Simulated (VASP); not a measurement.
# B64SbN63 (a cell with a defect) in VASP: a series of runs, part 3 of 3

VASP 6.6.1.

## 4. Single point, PBE, collinear spin

INCAR

```
ALGO = Normal
EDIFF = 1E-6
ENCUT = 520
GGA = PE
GGA_COMPAT = False
ISIF = 2
ISMEAR = 0
ISPIN = 2
ISYM = -1
KPAR = 1
LASPH = True
LCHARG = False
LORBIT = 11
LREAL = Auto
LWAVE = False
MAGMOM = 0 0 0 0 0 0 0 0 0 0 0 0 0 0 0 0 0 0 0 0 0 0 0.02 0 0 0 0.01 0 0 0 0 0 0 0 0 0 0 0 0 0 0 0 0.02 0 0 0 0 0 0 0 0 0 0 0 0 0 0 0 0 0 0 0 0 0 0 0 0 0 0 0 0 0.01 0 0 0 0.01 0 0 0 0 0 0 0 0 0 0 0.05 0.01 0 0.01 0.06 0 0 0 0.01 0 0 0 0 0 0 0 0 0 0 0.05 0.01 0 0 0 0.01 0 0 0 0 0 0 0 0 0 0 0 0 0 0 0 0 0.12
NBANDS = 330
NELECT = 511.0
NELM = 200
NUPDOWN = 1.0
PREC = Accurate
SIGMA = 0.01
```

KPOINTS

```
explicit points
1
Reciprocal
  0.25000000   0.25000000   0.25000000 1
```

POSCAR

```
B64SbN63
1.0
    9.9533750461     -0.0000000029      0.0000000000
   -4.9766875206      8.6198756448      0.0000000000
    0.0000000000      0.0000000000     12.9909657500
B N Sb
64 63 1
Direct
    0.0836503712      0.1666520833      0.1299028721
    0.1670835697      0.0829312758      0.3663958704
    0.0813143611      0.1622579895      0.5988589539
    0.1665821398      0.0842891056      0.8820519995
    0.0835218950      0.4167063951      0.1322498063
    0.1672128889      0.3330375873      0.3699495441
[... 120 lines left out ...]
    0.9179584467      0.8326506714      0.6000695701
    0.4176262849      0.5814197626      0.7329604810
```

Started as:

```console
cat potpaw_PBE.64/B/POTCAR potpaw_PBE.64/N/POTCAR potpaw_PBE.64/Sb/POTCAR > POTCAR
mpirun -np 4 vasp_std > vasp.out
```

Run time: 23 min. Hardware: 4 MPI ranks of AMD EPYC, shared host; peak memory 0.67 GiB.

The run converged. Its results:

```
Free energy                                           : -1113.3009 eV
Largest force                                         : 0.198 eV/Å
Net moment                                            : 1.00 μB per cell
Site moments                                          : B -0.00, +0.00, +0.04, +0.03 (each value once); N -0.00, +0.00, +0.01, +0.06, +0.07 (each value once); Sb +0.25 μB
Valence electrons inside the program's atomic spheres : B 2.20, 2.23, 2.19, 2.18, 2.15, 2.21, 2.14, 2.13 (each value once); N 4.04, 4.05, 4.03, 4.07, 4.00 (each value once); Sb 2.74
```

Forces on the atoms (eV/Å):
```
B    0.000  0.000  0.000
B    0.002  0.000 -0.001
B   -0.003  0.000 -0.004
B    0.000 -0.001 -0.004
B    0.001 -0.001  0.002
B    0.002  0.001  0.000
B    0.006  0.007 -0.005
B   -0.003 -0.005  0.006
B    0.000  0.000  0.000
B    0.001  0.000  0.001
B   -0.005  0.001 -0.006
B   -0.006 -0.002  0.004
B   -0.001  0.000 -0.001
B    0.002 -0.001  0.000
B   -0.002  0.001  0.000
B    0.000 -0.001 -0.002
B    0.001  0.000 -0.001
B    0.001  0.000  0.000
B    0.001 -0.002 -0.005
B   -0.002  0.001 -0.003
B   -0.001  0.000  0.001
B    0.000  0.001  0.000
B    0.000 -0.068 -0.057
B   -0.001 -0.003  0.005
B    0.000  0.000  0.002
B    0.000  0.000  0.000
B   -0.056  0.032 -0.064
B    0.002 -0.001  0.029
B    0.000  0.002  0.000
B    0.001 -0.001  0.001
B   -0.005  0.004 -0.006
B   -0.002  0.005  0.004
B    0.000  0.001 -0.001
B    0.001 -0.001  0.000
B    0.000 -0.001  0.001
B   -0.001  0.004 -0.003
B    0.001 -0.001  0.002
B    0.001  0.000  0.000
B   -0.009  0.004 -0.004
B   -0.002  0.001 -0.004
B    0.000  0.000  0.002
B   -0.001  0.000  0.000
B    0.057  0.033 -0.054
B    0.003  0.001  0.004
B    0.001  0.000  0.002
B    0.000 -0.001  0.000
B   -0.003 -0.007 -0.005
B    0.003  0.005  0.005
B   -0.001  0.000 -0.001
B    0.002  0.000  0.000
B    0.001  0.000  0.002
B    0.002  0.000 -0.003
B    0.000 -0.001 -0.001
B    0.002  0.000  0.000
B    0.002  0.002  0.001
B   -0.003 -0.001 -0.003
B    0.001  0.000  0.000
B    0.001  0.000  0.000
B    0.002 -0.001 -0.006
B    0.000  0.001 -0.004
B    0.000  0.001  0.000
B    0.001  0.000 -0.001
B   -0.003  0.003 -0.004
B    0.001  0.000 -0.005
N   -0.001 -0.002  0.000
N    0.000 -0.002 -0.001
N    0.000 -0.002  0.000
N    0.001  0.000 -0.001
N   -0.002  0.000  0.001
N   -0.003  0.001  0.000
N    0.005  0.004 -0.004
N   -0.001  0.012  0.004
N   -0.001 -0.001  0.001
N    0.001 -0.001 -0.001
N    0.002  0.001 -0.001
N    0.006 -0.009  0.003
N   -0.001  0.000 -0.002
N   -0.002  0.001  0.001
N    0.000  0.000  0.001
N    0.004 -0.002 -0.002
N   -0.001 -0.002  0.001
N    0.000  0.000  0.000
N    0.000 -0.001 -0.002
N    0.000 -0.001  0.003
N    0.000  0.000 -0.001
N    0.002  0.000  0.001
N    0.002  0.012 -0.009
N    0.005  0.012  0.006
N    0.000  0.000 -0.001
N   -0.001  0.001  0.002
N    0.009 -0.005 -0.006
N   -0.001  0.001  0.000
N    0.001 -0.001 -0.001
N    0.001 -0.002 -0.001
N    0.011  0.000  0.004
N   -0.001  0.000  0.000
N    0.000 -0.001  0.000
N    0.002  0.000  0.001
N    0.000  0.002 -0.002
N   -0.001  0.000  0.000
N   -0.001  0.000  0.000
N    0.000  0.001  0.000
N    0.001  0.000 -0.004
N    0.000  0.000 -0.002
N    0.000 -0.001  0.000
N   -0.010 -0.008 -0.007
N   -0.007 -0.010  0.006
N   -0.001  0.001  0.001
N   -0.002  0.001  0.000
N   -0.001 -0.008 -0.004
N   -0.010 -0.003  0.005
N   -0.001 -0.001 -0.002
N    0.000  0.000 -0.001
N    0.001  0.000  0.001
N    0.000  0.000 -0.001
N    0.000  0.000  0.000
N    0.000  0.000  0.000
N    0.001 -0.002  0.001
N   -0.002 -0.001 -0.002
N    0.000  0.000  0.001
N    0.000  0.001  0.000
N   -0.001  0.001 -0.002
N    0.000  0.001  0.002
N    0.000  0.000  0.000
N    0.001  0.000  0.000
N    0.001  0.000  0.000
N    0.001  0.001 -0.001
Sb  -0.001  0.000  0.198
```

Caveat: the cell carries a net charge on a neutralising background, which shifts energy and pressure; the cell is charged against a uniform background, so pressure and absolute levels hang on convention; spin-orbit coupling is left out, which moves the levels of the heavy elements; the total moment is fixed, so each spin has its own Fermi level and the state may be an excited one.

## 5. Single point, HSE06

POSCAR

```
B64SbN63
1.0
    9.9533750459      0.0000000000      0.0000000000
   -4.9766875230      8.6198756432      0.0000000000
    0.0000000000      0.0000000000     12.9909657524
B N Sb
64 63 1
Direct
    0.0832732768      0.1670433486      0.1190660519
    0.1655923814      0.0844844333      0.3671648309
    0.0831347980      0.1642824631      0.6509549645
    0.1671761973      0.0834889696      0.8833852879
    0.0831631428      0.4169751200      0.1159358911
    0.1655747368      0.3338151312      0.3477337295
[... 120 lines left out ...]
    0.9187317410      0.8334122326      0.6463496425
    0.4181735058      0.5834128186      0.5234960249
```

INCAR.step1

```
  PREC = Accurate
  ENCUT = 520
  EDIFF = 1E-5
  ISMEAR = -1
  SIGMA = 0.01
  LREAL = Auto
  LASPH = T
  NELM = 120
  ALGO = Normal
  ISIF = 2
  LWAVE = T
  NBANDS = 326
  GGA = PE
  GGA_COMPAT = F
  ISYM = -1
  KPAR = 1
```

INCAR.step2

```
  PREC = Accurate
  ENCUT = 520
  EDIFF = 1E-6
  ISMEAR = -1
  SIGMA = 0.01
  LREAL = Auto
  LASPH = T
  NELM = 120
  ALGO = Normal
  ISIF = 2
  LWAVE = F
  LCHARG = T
  GGA = PE
  LHFCALC = T
  HFSCREEN = 0.2079
  PRECFOCK = Fast
  LELF = T
  LVHAR = T
  NBANDS = 326
  ISTART = 1
  GGA_COMPAT = F
  ISYM = -1
  KPAR = 1
```

KPOINTS is that of step 4.

Started as:

```console
cat potpaw_PBE.64/B/POTCAR potpaw_PBE.64/N/POTCAR potpaw_PBE.64/Sb/POTCAR > POTCAR
cp INCAR.step1 INCAR
mpirun -np 4 vasp_std > vasp.out
cp INCAR.step2 INCAR
mpirun -np 4 vasp_std > vasp.out
```

Run time: 57 min. Hardware: 4 MPI ranks of AMD EPYC, shared host; peak memory 0.94 GiB.

It converged, with:

* Free energy: -1290.0870 eV
* Pressure: 5.2 GPa
* Largest force: 0.442 eV/Å
* Band gap on the k mesh: 4.11 eV

Forces on the atoms (eV/Å):
```
B    0.000  0.009 -0.005
B    0.001  0.006 -0.015
B   -0.023  0.008 -0.018
B    0.001  0.003 -0.001
B    0.008  0.003  0.006
B    0.014  0.013  0.003
B   -0.020 -0.002 -0.003
B    0.002  0.005  0.007
B    0.009 -0.005 -0.006
B    0.020  0.002  0.002
B   -0.009 -0.022 -0.015
B    0.005  0.000  0.007
B    0.000  0.000 -0.017
B    0.007 -0.006 -0.017
B    0.000  0.004  0.036
B    0.005 -0.002  0.002
B    0.002  0.008 -0.006
B    0.004  0.000 -0.031
B    0.025  0.008 -0.015
B    0.006  0.004 -0.001
B   -0.001  0.008  0.027
B   -0.012  0.015  0.003
B    0.002 -0.198 -0.027
B    0.003  0.004  0.005
B    0.006 -0.004  0.027
B   -0.001  0.000  0.014
B   -0.178  0.104 -0.031
B    0.002 -0.001  0.046
B    0.009 -0.005 -0.006
B    0.007 -0.021  0.004
B    0.017  0.023 -0.015
B    0.005 -0.001  0.006
B    0.002  0.001 -0.008
B    0.000  0.001 -0.036
B    0.010  0.007  0.019
B    0.001 -0.003  0.000
B   -0.005  0.004  0.005
B    0.004 -0.003 -0.035
B    0.017 -0.007 -0.006
B   -0.001  0.001  0.000
B   -0.007 -0.003  0.026
B   -0.019  0.003  0.002
B    0.176  0.101 -0.029
B    0.000 -0.004  0.004
B    0.000 -0.008  0.005
B   -0.005 -0.022  0.001
B   -0.005  0.021 -0.002
B   -0.002 -0.002  0.006
B   -0.002  0.001 -0.008
B    0.000 -0.001 -0.033
B   -0.010  0.007  0.023
B   -0.004  0.003 -0.002
B    0.001 -0.002 -0.009
B   -0.001 -0.002 -0.036
B    0.000 -0.009  0.021
B    0.003  0.002  0.000
B   -0.006 -0.005 -0.006
B    0.002 -0.004 -0.031
B    0.005 -0.021 -0.015
B    0.000 -0.007 -0.001
B   -0.007 -0.005 -0.006
B   -0.005 -0.005 -0.015
B   -0.018  0.017 -0.017
B   -0.002 -0.003 -0.002
N   -0.001 -0.010 -0.034
N    0.000 -0.005 -0.015
N    0.002 -0.005 -0.012
N    0.005 -0.008  0.030
N    0.004  0.004  0.004
N   -0.010 -0.008  0.012
N   -0.006 -0.005 -0.006
N    0.028 -0.042 -0.032
N   -0.010  0.006 -0.034
N   -0.013 -0.003  0.012
N   -0.004  0.004 -0.011
N   -0.017  0.043 -0.041
N    0.002  0.001 -0.038
N   -0.005  0.003 -0.014
N   -0.003  0.000 -0.014
N   -0.002 -0.001  0.029
N    0.003 -0.010 -0.035
N   -0.001  0.000 -0.014
N   -0.004 -0.005 -0.011
N   -0.024 -0.017  0.019
N    0.004  0.011  0.067
N    0.009 -0.009  0.013
N   -0.002  0.005  0.006
N   -0.030 -0.042 -0.040
N    0.008 -0.004  0.064
N   -0.001  0.001  0.023
N    0.002 -0.003  0.004
N   -0.008  0.008 -0.036
N   -0.004  0.014  0.012
N   -0.007  0.000 -0.012
N   -0.048 -0.010 -0.043
N   -0.002  0.000 -0.021
N   -0.001  0.007 -0.015
N   -0.005 -0.001  0.000
N   -0.004  0.007  0.034
N   -0.006  0.004  0.005
N    0.004 -0.002 -0.016
N    0.003 -0.002 -0.004
N    0.005 -0.004  0.031
N   -0.005 -0.005  0.065
N    0.012 -0.004  0.013
N   -0.006 -0.001  0.006
N    0.018  0.044 -0.042
N    0.000 -0.005  0.005
N    0.003  0.013  0.013
N   -0.001  0.005 -0.007
N    0.051 -0.007 -0.035
N    0.002  0.001 -0.023
N    0.001  0.000 -0.012
N    0.001 -0.002 -0.005
N    0.020 -0.015  0.001
N    0.000  0.004 -0.021
N   -0.007 -0.002 -0.015
N   -0.002  0.004 -0.001
N   -0.009 -0.002  0.036
N    0.010  0.004 -0.034
N   -0.001  0.000 -0.014
N    0.002  0.005 -0.011
N    0.000  0.024  0.017
N    0.010  0.008 -0.031
N    0.004  0.002 -0.016
N    0.004  0.000 -0.013
N    0.005 -0.005  0.033
Sb  -0.005  0.001  0.442
```

Stress tensor (GPa, compression positive):
```
 4.94 -0.31  0.02
-0.31  4.57 -0.01
 0.02 -0.01  6.13
```

Levels at points of the mesh, in eV from the valence-band top:
```csv
k point,band 253,band 254,band 255,band 256,band 257,band 258,band 259,band 260
"(0.25, 0.25, 0.25)",-0.94,-0.17,-0.04,0.00,4.11,4.80,4.97,5.02
```

Caveat: the PAW data sets were made with another functional, which shifts forces and pressure a little; spin-orbit coupling is left out, which moves the levels of the heavy elements.
